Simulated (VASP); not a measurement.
# InAs (F-43m) in VASP: further runs, part 2 of 2

VASP 6.6.1. The steps go on from the part before.

### 5 Single point, PBEsol

This run uses another cell than the first one, of 28.24 Å³/atom.

INCAR

```
SYSTEM = InAs
PREC     = Accurate       ! precision mode
ENCUT    = 500            ! plane-wave cutoff, eV
EDIFF    = 1E-6           ! SCF threshold, eV
ISMEAR   = 0              ! smearing method
SIGMA    = 0.1            ! smearing width, eV
LREAL    = .FALSE.        ! projectors in reciprocal space
LASPH    = .TRUE.         ! aspherical terms in the spheres
NELM     = 120            ! most SCF steps
ALGO     = Normal         ! electronic algorithm
ISIF     = 2              ! what is computed and relaxed
LWAVE    = .FALSE.        ! write WAVECAR
LCHARG   = .TRUE.         ! write CHGCAR
GGA      = PS             ! functional
LELF     = .TRUE.         ! ELF
LVHAR    = .TRUE.       
NBANDS   = 16             ! bands
GGA_COMPAT= .FALSE.
```

KPOINTS

```
regular mesh
0
G
  10 10 10
  0 0 0
```

POSCAR

```
InAs
1.0
    0.0000000000      3.0453321810      3.0453321810
    3.0453321810      0.0000000000      3.0453321810
    3.0453321810      3.0453321810      0.0000000000
In As
1 1
Direct
    0.0000000000      0.0000000000      0.0000000000
    0.2500000000      0.2500000000      0.2500000000
```

The run is started by

```bash
> cat potpaw_PBE.64/In_d/POTCAR potpaw_PBE.64/As/POTCAR > POTCAR
> mpirun -np 1 vasp_std > vasp.out
```

Wall time 25 s (1 thread of Intel Xeon 8481C, shared host); peak memory 0.2 GiB.

The run converged. Its results:

```
Free energy            : -8.4900 eV
Pressure               : 0.0 GPa
Band gap on the k mesh : zero (filled and empty bands touch)
```

Levels at points of the mesh, in eV from the Fermi level:
```
           k point  band 6  band 7  band 8  band 9  band 10  band 11  band 12  band 13
(0.00, 0.00, 0.00)  -11.80   -0.43   -0.04   -0.04    -0.04     3.80     3.80     3.80
(0.50, 0.00, 0.00)  -10.38   -5.75   -1.01   -1.01     0.79     4.57     4.57     6.65
(0.50, 0.50, 0.00)   -9.85   -5.83   -2.32   -2.32     1.43     1.93     8.89     9.03
```

Caveat: semilocal functionals underestimate gaps, and a narrow one can read as zero; the PAW data sets were made with another functional, which shifts forces and pressure a little; spin-orbit coupling is left out, which moves the levels of the heavy elements.

### 6 Single point, PBEsol

This run uses another cell than the first one, of 25.42 Å³/atom.

INCAR

```
PREC = Accurate
ENCUT = 500
EDIFF = 1E-6
ISMEAR = 0
SIGMA = 0.02
LREAL = False
LASPH = True
NELM = 120
ALGO = Normal
ISIF = 2
LWAVE = False
LCHARG = True
GGA = PS
LELF = True
LVHAR = True
NBANDS = 16
GGA_COMPAT = False
```

KPOINTS

```
regular mesh
0
Gamma
  10 10 10
```

POSCAR

```
InAs
1.0
    0.0000000000      2.9401628143      2.9401628143
    2.9401628143      0.0000000000      2.9401628143
    2.9401628143      2.9401628143      0.0000000000
In As
1 1
Direct
    0.0000000000      0.0000000000      0.0000000000
    0.2500000000      0.2500000000      0.2500000000
```

Potentials or basis: VASP PAW PBE potentials, release 64 (In_d, As).

The run is started by

```bash
> cat potpaw_PBE.64/In_d/POTCAR potpaw_PBE.64/As/POTCAR > POTCAR
> mpirun -np 1 vasp_std > vasp.out
```

It took 31 s on 1 thread of Intel Xeon 8481C, shared host; peak memory 0.19 GiB.

Results (log left out):

```
Free energy            : -8.3689 eV
Pressure               : 7.5 GPa
Band gap on the k mesh : 0.14 eV
```

Levels at points of the mesh, in eV from the valence-band top:
```
           k point  band 5  band 6  band 7  band 8  band 9  band 10  band 11  band 12  band 13  band 14
(0.00, 0.00, 0.00)  -14.37  -12.47    0.00    0.00    0.00     0.14     3.88     3.88     3.88     7.63
(0.50, 0.00, 0.00)  -14.36  -10.70   -6.28   -1.13   -1.13     1.06     4.66     4.66     6.78     9.37
(0.50, 0.50, 0.00)  -14.34  -10.06   -6.27   -2.65   -2.65     1.29     1.97     9.64     9.81     9.81
```

Caveat: the cell stands under pressure; semilocal functionals underestimate gaps, and a narrow one can read as zero; the PAW data sets were made with another functional, which shifts forces and pressure a little; spin-orbit coupling is left out, which moves the levels of the heavy elements.

### 7 Single point, PBEsol

This run uses another cell than the first one, of 28.24 Å³/atom.

INCAR

```
ALGO = Normal ; EDIFF = 1E-6
ENCUT = 500 ; GGA = PS
GGA_COMPAT = F ; ISIF = 2
ISMEAR = 0 ; LASPH = T
LCHARG = F ; LREAL = F
LWAVE = F ; NBANDS = 16
NELM = 120 ; PREC = Accurate
SIGMA = 0.1
```

KPOINTS

```
k-points
0
Gamma
  10 10 10
```

POSCAR

```
InAs
1.0
    0.0000000000      3.0453321810      3.0453321810
    3.0453321810      0.0000000000      3.0453321810
    3.0453321810      3.0453321810      0.0000000000
In As
1 1
Direct
    0.0000000000      0.0000000000      0.0000000000
    0.2500000000      0.2500000000      0.2500000000
```

The run is started by

```bash
> cat potpaw_PBE.64/In_d/POTCAR potpaw_PBE.64/As/POTCAR > POTCAR
> mpirun -np 1 vasp_std > vasp.out
```

Wall time 18 s (1 thread of Intel Xeon 8481C, shared host); peak memory 0.19 GiB.

It converged, with:

| Property | Result |
| --- | --- |
| Free energy | -8.4900 eV |
| Pressure | 0.0 GPa |
| Band gap on the k mesh | zero (filled and empty bands touch) |

Levels at points of the mesh, in eV from the Fermi level:
| k point | band 5 | band 6 | band 7 | band 8 | band 9 | band 10 | band 11 | band 12 | band 13 | band 14 |
| --- | --- | --- | --- | --- | --- | --- | --- | --- | --- | --- |
| (0.00, 0.00, 0.00) | -14.21 | -11.80 | -0.43 | -0.04 | -0.04 | -0.04 | 3.80 | 3.80 | 3.80 | 7.21 |
| (0.50, 0.00, 0.00) | -14.20 | -10.38 | -5.75 | -1.01 | -1.01 | 0.79 | 4.57 | 4.57 | 6.65 | 8.75 |
| (0.50, 0.50, 0.00) | -14.19 | -9.85 | -5.83 | -2.32 | -2.32 | 1.43 | 1.93 | 8.89 | 9.03 | 9.03 |

Caveat: semilocal functionals underestimate gaps, and a narrow one can read as zero; the PAW data sets were made with another functional, which shifts forces and pressure a little; spin-orbit coupling is left out, which moves the levels of the heavy elements.

### 8 The runs side by side

| task | cell | smearing | gap on the mesh (eV) | pressure (GPa) |
| --- | --- | --- | --- | --- |
| relaxation of cell and atoms | relaxed to 1e-06 GPa from a = 4.238 Å, angles 60.0°, 2 atoms | gaussian 0.1 eV | none | 0.0 |
| relaxation of cell and atoms | relaxed to 12.5 GPa from a = 4.089 Å, angles 60.0°, 2 atoms | gaussian 0.02 eV | 0.40 | 12.5 |
| single point | a = 4.020 Å, angles 60.0°, 2 atoms | gaussian 0.02 eV | 0.65 | 18.7 |
| single point | a = 4.307 Å, angles 60.0°, 2 atoms | gaussian 0.1 eV | none | 0.0 |
| single point | a = 4.158 Å, angles 60.0°, 2 atoms | gaussian 0.02 eV | 0.14 | 7.5 |

Alike in all rows: level PBEsol; potentials or basis VASP PAW PBE potentials, release 64 (In_d, As); no spin polarisation; k mesh 10 × 10 × 10; cutoff (eV) 500.

Caveats: semilocal functionals underestimate gaps, and a narrow one can read as zero; the PAW data sets were made with another functional, which shifts forces and pressure a little; spin-orbit coupling is left out, which moves the levels of the heavy elements; the cell is relaxed towards a set pressure, so the run minimises the enthalpy, not the energy (at least some runs); the cell stands under pressure (at least some runs).

Total energies depend on the potentials used, so only differences within one code and one set of settings carry meaning.
